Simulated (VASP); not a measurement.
# KF (Fm-3m) in VASP: further runs

Runs on KF. Level: PBE. Tasks: single point.

Everything below comes from runs of VASP 6.6.1. Logs are shortened: lines on timing, memory, paths and dates and some standing lists are left out, and cuts for length are marked.

### 1 The cell of the first run

Symmetry: Fm-3m, No. 225, cubic system. The conventional cell has a = 5.347 Å, b = 5.347 Å, c = 5.347 Å, α = 90.00°, β = 90.00°, γ = 90.00°. Within 3.5 Å of K (site symmetry m-3m) lie 6 F at 2.67 Å. F (site symmetry m-3m) has 6 K at 2.67 Å within 3.5 Å.

### 2 Single point, PBE

Input file INCAR:

```
PREC     = Accurate       # precision mode
ENCUT    = 520            # plane-wave cutoff, eV
EDIFF    = 1E-6           # SCF threshold, eV
ISMEAR   = 0              # smearing method
SIGMA    = 0.05           # smearing width, eV
LREAL    = F              # projectors in reciprocal space
LASPH    = T              # aspherical terms in the spheres
NELM     = 60             # most SCF steps
ALGO     = Normal         # electronic algorithm
ISIF     = 2              # what is computed and relaxed
LWAVE    = F              # write WAVECAR
LCHARG   = F              # write CHGCAR
GGA      = PE             # functional
NBANDS   = 15             # bands
```

Input file KPOINTS:

```
Automatic mesh
0
Gamma
  12 12 12
```

Input file POSCAR:

```
KF
1.0
    0.0000000000      2.6734993184      2.6734993184
    2.6734993184      0.0000000000      2.6734993184
    2.6734993184      2.6734993184      0.0000000000
K F
1 1
Direct
    0.0000000000      0.0000000000      0.0000000000
    0.5000000000      0.5000000000      0.5000000000
```

Potentials or basis: VASP PAW PBE potentials, release 64 (K_sv, F).

On the command line:

```bash
$ cat potpaw_PBE.64/K_sv/POTCAR potpaw_PBE.64/F/POTCAR > POTCAR
$ mpirun -np 1 vasp_std > vasp.out
```

OUTCAR:

```text
PREC = Accurate
   ENCUT = 520
   EDIFF = 1E-6
   ISMEAR = 0
   LREAL = F
   LASPH = T
   NELM = 60
   ISIF = 2
   GGA = PE

 ion  position               nearest neighbor table
   1  0.000  0.000  0.000-   2 2.67   2 2.67   2 2.67   2 2.67   2 2.67   2 2.67
   2  0.500  0.500  0.500-   1 2.67   1 2.67   1 2.67   1 2.67   1 2.67   1 2.67

  LATTYP: Found a face centered cubic cell.
 ALAT       =     5.3469986368

  Lattice vectors:

 A1 = (   0.0000000000,   2.6734993184,   2.6734993184)
 A2 = (   2.6734993184,   0.0000000000,   2.6734993184)
 A3 = (   2.6734993184,   2.6734993184,   0.0000000000)

Analysis of symmetry for initial positions (statically):
=====================================================================
 Subroutine PRICEL returns:
 Original cell was already a primitive cell.

 Routine SETGRP: Setting up the symmetry group for a
 face centered cubic supercell.

 Subroutine GETGRP returns: Found 48 space group operations
 (whereof 48 operations were pure point group operations)
 out of a pool of 48 trial point group operations.

The static configuration has the point symmetry O_h .

Analysis of symmetry for dynamics (positions and initial velocities):
=====================================================================
 Subroutine PRICEL returns:
 Original cell was already a primitive cell.

 Routine SETGRP: Setting up the symmetry group for a
 face centered cubic supercell.

 Subroutine GETGRP returns: Found 48 space group operations
 (whereof 48 operations were pure point group operations)
 out of a pool of 48 trial point group operations.

The dynamic configuration has the point symmetry O_h .

 Subroutine INISYM returns: Found 48 space group operations
 (whereof 48 operations are pure point group operations),
 and found     1 'primitive' translations

----------------------------------------------------------------------------------------

                                     Primitive cell

  volume of cell :      38.2182

  direct lattice vectors                    reciprocal lattice vectors
     0.000000000  2.673499318  2.673499318    -0.187020807  0.187020807  0.187020807
     2.673499318  0.000000000  2.673499318     0.187020807 -0.187020807  0.187020807
     2.673499318  2.673499318  0.000000000     0.187020807  0.187020807 -0.187020807

  length of vectors
     3.780898995  3.780898995  3.780898995     0.323929540  0.323929540  0.323929540

  position of ions in fractional coordinates (direct lattice)
     0.000000000  0.000000000  0.000000000
     0.500000000  0.500000000  0.500000000

[... 75 lines left out ...]
   NELM   =     60;   NELMIN=  2; NELMDL= -5     # of ELM steps
   EDIFF  = 0.1E-05   stopping-criterion for ELM
   LREAL  =      F    real-space projection
[... 7 lines left out ...]
   TEBEG  =    0.0;   TEEND  =   0.0 temperature during run
   PSTRESS=    0.0 pullay stress
   NELECT =      16.0000    total number of electrons
   NUPDOWN=      -1.0000    fix difference up-down
   EMIN   =  10.00;   EMAX   =-10.00  energy-range for DOS
   EFERMI =   0.00;   METHOD = LEGACY
   ISMEAR =     0;   SIGMA  =   0.05  broadening in eV -4-tet -1-fermi 0-gaus
   EFERMI_NEDOS =   21; number of points for ismear=-14 and -15
   IALGO  =     38    algorithm
   IMIX   =      4    mixing-type and parameters
     AMIX     =   0.40;   BMIX     =  1.00
     AMIX_MAG =   1.60;   BMIX_MAG =  1.00
  volume/ion in A,a.u.               =      19.11       128.95
  Fermi-wavevector in a.u.,A,eV,Ry     =   1.224686  2.314321 20.406777  1.499856
  Thomas-Fermi vector in A             =   2.359751
   LORBIT       =      0    0 simple, 1 ext, 2 COOP (PROOUT), +10 PAW based schemes
   GGA     = PE    functional components
   LHFCALC =     F    Hartree Fock is set to
   AEXX    =    0.0000 exact exchange contribution
   IVDW    =     0    specifies the selected vdW correction
   LEPSILON=     F    determine dielectric tensor
   LRPA    =     F    only Hartree local field effects (RPA)
 non-spin polarized calculation
 Gauss-broadening in eV      SIGMA  =   0.05
  energy-cutoff  :      520.00
  volume of cell :       38.22
 maximum number of plane-waves:      1056
   NGX = 13   NGY = 13   NGZ = 13

 number of electron      16.0000001 magnetization

 Free energy of the ion-electron system (eV)
  ---------------------------------------------------
  ext. energy  EPLUGINS =         0.00000000
  ---------------------------------------------------
  free energy    TOTEN  =        -8.29079966 eV

  energy without entropy =       -8.29079966  energy(sigma->0) =       -8.29079966

 E-fermi :  -2.4670     XC(G=0):  -8.3954

 val. band max:       -2.8095162685   @ k =   0.0000   0.0000   0.0000
 cond. band min:       3.3464863531   @ k =   0.0000   0.0000   0.0000
 fundamental gap:      6.1560026215
 Fermi energy:        -2.4670327790

 k-point     1 :       0.0000    0.0000    0.0000
  band No.  band energies     occupation
      1     -28.9521      2.00000
      2     -21.4641      2.00000
      3     -12.2039      2.00000
      4     -12.2039      2.00000
      5     -12.2039      2.00000
      6      -2.8095      2.00000
      7      -2.8095      2.00000
      8      -2.8095      2.00000
      9       3.3465      0.00000
     10       7.8647      0.00000
     11       7.8647      0.00000
     12       7.8647      0.00000
     13       9.5339      0.00000
     14       9.5339      0.00000
[... 401 lines left out ...]
      2     -21.5370      2.00000
      3     -12.5024      2.00000
      4     -12.3512      2.00000
      5     -12.2656      2.00000
      6      -3.4591      2.00000
      7      -3.1279      2.00000
      8      -3.0782      2.00000
      9       6.4476      0.00000
     10       7.4501      0.00000
     11       9.0160      0.00000
     12       9.5911      0.00000
     13      11.1811      0.00000
     14      11.9182      0.00000
     15      12.7759      0.00000

 [... further k-points ...]
[... 5 lines left out ...]
  --------------------------------------------------------------------------------------
  -------------------------------------------------------------------------------------
  Total        0.3230643      0.3230643      0.3230643      0.0000000      0.0000000      0.0000000
  in kB       13.5434515     13.5434515     13.5434515      0.0000000      0.0000000      0.0000000
  external PRESSURE =      13.5434515 kB  Pullay stress =       0.0000000 kB

 VOLUME and BASIS-vectors are now :
 -----------------------------------------------------------------------------
  energy-cutoff  :      520.00
  volume of cell :       38.22
      direct lattice vectors                 reciprocal lattice vectors
     0.000000000  2.673499318  2.673499318    -0.187020807  0.187020807  0.187020807
     2.673499318  0.000000000  2.673499318     0.187020807 -0.187020807  0.187020807
     2.673499318  2.673499318  0.000000000     0.187020807  0.187020807 -0.187020807

 POSITION                                       TOTAL-FORCE (eV/Angst)
 -----------------------------------------------------------------------------------
      0.00000      0.00000      0.00000        -0.000000     -0.000000      0.000000
      2.67350      2.67350      2.67350         0.000000      0.000000     -0.000000
 -----------------------------------------------------------------------------------
    total drift:                                0.000000      0.000000      0.000000

  FREE ENERGIE OF THE ION-ELECTRON SYSTEM (eV)
  ---------------------------------------------------
  free  energy   TOTEN  =        -8.2907996575 eV

  energy  without entropy=       -8.2907996575  energy(sigma->0) =       -8.29079966
```

stdout:

```text
POSCAR found type information on POSCAR K F
 POSCAR found :  2 types and       2 ions
 scaLAPACK will be used
 LDA part: xc-table for (Slater+PW92), standard interpolation
 POSCAR, INCAR and KPOINTS ok, starting setup
 FFT: planning ... GRIDC
 FFT: planning ... GRID_SOFT
 FFT: planning ... GRID
 WAVECAR not read
 entering main loop
```

Run time: 28 s. Hardware: 1 thread of Intel Xeon Platinum 8259CL at 2.50GHz (Skylake/Cascade Lake), shared host; peak memory 0.18 GiB.

What came out:

* Free energy: -8.2908 eV
* Pressure: 1.4 GPa
* Band gap on the k mesh: 6.16 eV

A k mesh can miss the band edges. Expect the measured gap to be larger: semilocal functionals such as PBE lack the derivative discontinuity.

### 3 Single point, PBE

Input file INCAR:

```
SYSTEM = KF
ALGO = Normal
EDIFF = 1E-7
ENCUT = 520
GGA = PE
ISIF = 2
ISMEAR = 0
LASPH = .True.
LCHARG = .False.
LREAL = .False.
LWAVE = .False.
NBANDS = 15
NELM = 80
PREC = Accurate
SIGMA = 0.05
```

Input file KPOINTS:

```
k-points
0
Gamma
  12 12 12
  0 0 0
```

POSCAR is that of step 2.

Potentials or basis: VASP PAW PBE potentials, release 64 (K_sv, F).

On the command line:

```bash
$ cat potpaw_PBE.64/K_sv/POTCAR potpaw_PBE.64/F/POTCAR > POTCAR
$ mpirun -np 1 vasp_std > vasp.out
```

OUTCAR:

```text
SYSTEM = KF
   EDIFF = 1E-7
   ENCUT = 520
   GGA = PE
   ISIF = 2
   ISMEAR = 0
   LASPH = .True.
   LREAL = .False.
   NELM = 80
   PREC = Accurate

 ion  position               nearest neighbor table
   1  0.000  0.000  0.000-   2 2.67   2 2.67   2 2.67   2 2.67   2 2.67   2 2.67
   2  0.500  0.500  0.500-   1 2.67   1 2.67   1 2.67   1 2.67   1 2.67   1 2.67

  LATTYP: Found a face centered cubic cell.
 ALAT       =     5.3469986368

  Lattice vectors:

 A1 = (   0.0000000000,   2.6734993184,   2.6734993184)
 A2 = (   2.6734993184,   0.0000000000,   2.6734993184)
 A3 = (   2.6734993184,   2.6734993184,   0.0000000000)

Analysis of symmetry for initial positions (statically):
=====================================================================
 Subroutine PRICEL returns:
 Original cell was already a primitive cell.

 Routine SETGRP: Setting up the symmetry group for a
 face centered cubic supercell.

 Subroutine GETGRP returns: Found 48 space group operations
 (whereof 48 operations were pure point group operations)
 out of a pool of 48 trial point group operations.

The static configuration has the point symmetry O_h .

Analysis of symmetry for dynamics (positions and initial velocities):
[... 165 lines left out ...]

 k-point     1 :       0.0000    0.0000    0.0000
  band No.  band energies     occupation
      1     -28.9520      2.00000
      2     -21.4642      2.00000
      3     -12.2039      2.00000
      4     -12.2039      2.00000
      5     -12.2039      2.00000
      6      -2.8096      2.00000
      7      -2.8096      2.00000
      8      -2.8096      2.00000
      9       3.3466      0.00000
     10       7.8647      0.00000
     11       7.8647      0.00000
     12       7.8647      0.00000
     13       9.5339      0.00000
     14       9.5339      0.00000
[... 401 lines left out ...]
      2     -21.5371      2.00000
      3     -12.5023      2.00000
      4     -12.3512      2.00000
      5     -12.2656      2.00000
      6      -3.4592      2.00000
      7      -3.1279      2.00000
      8      -3.0782      2.00000
      9       6.4477      0.00000
     10       7.4503      0.00000
     11       9.0160      0.00000
     12       9.5911      0.00000
     13      11.1811      0.00000
     14      11.9183      0.00000
     15      12.7759      0.00000

 [... further k-points ...]
[... 5 lines left out ...]
  --------------------------------------------------------------------------------------
  -------------------------------------------------------------------------------------
  Total        0.3231128      0.3231128      0.3231128      0.0000000     -0.0000000      0.0000000
  in kB       13.5454828     13.5454828     13.5454828      0.0000000     -0.0000000      0.0000000
  external PRESSURE =      13.5454828 kB  Pullay stress =       0.0000000 kB

 VOLUME and BASIS-vectors are now :
 -----------------------------------------------------------------------------
  energy-cutoff  :      520.00
  volume of cell :       38.22
      direct lattice vectors                 reciprocal lattice vectors
     0.000000000  2.673499318  2.673499318    -0.187020807  0.187020807  0.187020807
     2.673499318  0.000000000  2.673499318     0.187020807 -0.187020807  0.187020807
     2.673499318  2.673499318  0.000000000     0.187020807  0.187020807 -0.187020807

 POSITION                                       TOTAL-FORCE (eV/Angst)
 -----------------------------------------------------------------------------------
      0.00000      0.00000      0.00000         0.000000     -0.000000     -0.000000
      2.67350      2.67350      2.67350        -0.000000      0.000000      0.000000
 -----------------------------------------------------------------------------------
    total drift:                                0.000000      0.000000      0.000000

  FREE ENERGIE OF THE ION-ELECTRON SYSTEM (eV)
  ---------------------------------------------------
  free  energy   TOTEN  =        -8.2907996566 eV

  energy  without entropy=       -8.2907996566  energy(sigma->0) =       -8.29079966
```

Wall time 30 s (1 thread of Intel Xeon Platinum 8259CL at 2.50GHz (Skylake/Cascade Lake), shared host); peak memory 0.18 GiB.

What came out:

| Property | Result |
| --- | --- |
| Free energy | -8.2908 eV |
| Pressure | 1.4 GPa |
| Band gap on the k mesh | 6.16 eV |

Levels at points of the mesh, in eV from the valence-band top:
| k point | band 6 | band 7 | band 8 | band 9 | band 10 | band 11 |
| --- | --- | --- | --- | --- | --- | --- |
| (0.00, 0.00, 0.00) | 0.00 | 0.00 | 0.00 | 6.16 | 10.67 | 10.67 |
| (0.50, 0.00, 0.00) | -0.79 | -0.34 | -0.34 | 9.06 | 10.59 | 12.06 |
| (0.50, 0.50, 0.00) | -0.21 | -0.06 | -0.06 | 8.20 | 10.29 | 11.80 |

A k mesh can miss the band edges.
